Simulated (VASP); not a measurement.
Write the native input for VASP 6.6.1 that does the following.

* Task: single point
* Functional: LDA
* Potentials or basis: VASP PAW LDA potentials, release 64 (Te, W_sv)
* Cutoff: 400 eV
* k mesh: 12 × 12 × 1
* Occupations: gaussian, width 0.04 eV
* Spin: no spin polarisation
* Dipole correction: yes
* Further INCAR settings: ALGO = Normal; EDIFF = 1e-06; NBANDS = 20; NELMDL = -8

The structure of Te2W lies in POSCAR:

```
Te2W
1.0
    3.4152025257      0.0000000000      0.0000000000
   -1.7076012628      2.9576521463      0.0000000000
    0.0000000000      0.0000000000     25.1200000000
Te W
2 1
Direct
    0.6666666667      0.3333333333      0.2929093967
    0.6666666667      0.3333333333      0.4382939133
    0.3333333333      0.6666666667      0.3655943616
```

The input as run:

INCAR

```
SYSTEM = Te2W
PREC = Accurate ; ENCUT = 400
EDIFF = 1E-6 ; ISMEAR = 0
SIGMA = 0.04 ; LREAL = .FALSE.
LASPH = .TRUE. ; NELM = 120
ALGO = Normal ; ISIF = 2
LWAVE = .FALSE. ; LCHARG = .FALSE.
LDIPOL = .TRUE. ; IDIPOL = 3
DIPOL = 0.5 0.5 0.366 ; GGA = CA
NBANDS = 20 ; GGA_COMPAT = .FALSE.
NELMDL = -8
```

KPOINTS

```
Automatic mesh
0
G
  12 12 1
  0 0 0
```

Potentials or basis: VASP PAW LDA potentials, release 64 (Te, W_sv).

Run with:

```sh
$ cat potpaw_LDA.64/Te/POTCAR potpaw_LDA.64/W_sv/POTCAR > POTCAR
$ mpirun -np 1 vasp_std > vasp.out
```

It gave:

```yaml
Largest_force: 0.068 eV/Å
Band_gap_on_the_k_mesh: 1.31 eV (least direct gap 1.46 eV)
```

Caveat: spin-orbit coupling is left out, which moves the levels of the heavy elements.

Run time: 110 s on 1 thread of Intel(R) Xeon(R) Processor (Emerald Rapids), on a shared host, peak memory 0.27 GiB.
